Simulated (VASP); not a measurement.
The system is SiO2.

```
Si O
1.0
     4.91580    0.00000    0.00000
    -2.45790    4.25721    0.00000
     0.00000    0.00000    5.40910
Si O
3 6
Cartesian
  2.6068 0.0000 1.8030
  -1.3034 2.2576 3.6061
  1.1545 1.9996 0.0000
  -0.2994 1.7633 4.7654
  1.0805 3.1163 1.1594
  -0.7811 3.6348 2.9624
  1.6768 0.6224 0.6437
  2.1585 2.4939 4.2497
  3.5384 1.1409 2.4467
```

- Program: VASP 6.6.1
- Task: relaxation of the atoms
- Functional: PBE
- Potentials or basis: VASP PAW PBE potentials, release 64 (Si, O)
- Cutoff: 520 eV
- k mesh: 4 × 4 × 4
- Occupations: gaussian, width 0.01 eV
- Spin: no spin polarisation

At the start: pressure 7.3 GPa; volume 12.58 Å³/atom.

Task: Where does the relaxation end?

Result: Over 18 steps the energy falls by 6.1 meV/atom at a fixed cell; space group P3_121 (No. 152, to 0.1 Å) before and after.

Step by step:
```
step  energy change (eV)  largest force (eV/Å)  pressure (GPa)
   1              0.0000                0.3837            7.30
   2             -0.0317                0.1947            5.53
   3             -0.0412                0.1084            3.87
   4             -0.0458                0.1070            3.56
   5             -0.0508                0.1854            2.72
   6             -0.0524                0.1127            2.59
   7             -0.0530                0.0550            2.45
   8             -0.0532                0.0507            2.45
   9             -0.0538                0.0377            2.45
  10             -0.0544                0.0121            2.45
  11             -0.0538                0.0389            2.44
  12             -0.0545                0.0032            2.45
  13             -0.0545                0.0033            2.45
  14             -0.0545                0.0050            2.44
  15             -0.0545                0.0070            2.44
  16             -0.0545                0.0060            2.44
  17             -0.0545                0.0033            2.43
  18             -0.0545                0.0022            2.41
```

Final structure:
```
Si O
1.0
     4.91580    0.00000    0.00000
    -2.45790    4.25721    0.00000
     0.00000    0.00000    5.40910
Si O
3 6
Direct
  0.53442 0.00000 0.33333
  0.00000 0.53442 0.66667
  0.46558 0.46558 0.00000
  0.13573 0.41028 0.88733
  0.58972 0.72545 0.22066
  0.27455 0.86427 0.55399
  0.41028 0.13573 0.11267
  0.72545 0.58972 0.77934
  0.86427 0.27455 0.44601
```

Timing: the PBE relaxation behind this (9 atoms in its input) took 7.9 min on one MPI rank of virtual AMD Turin. Launch command: `mpirun -np 1 vasp_std > vasp.out`. The host was shared with other jobs, which can slow a run.
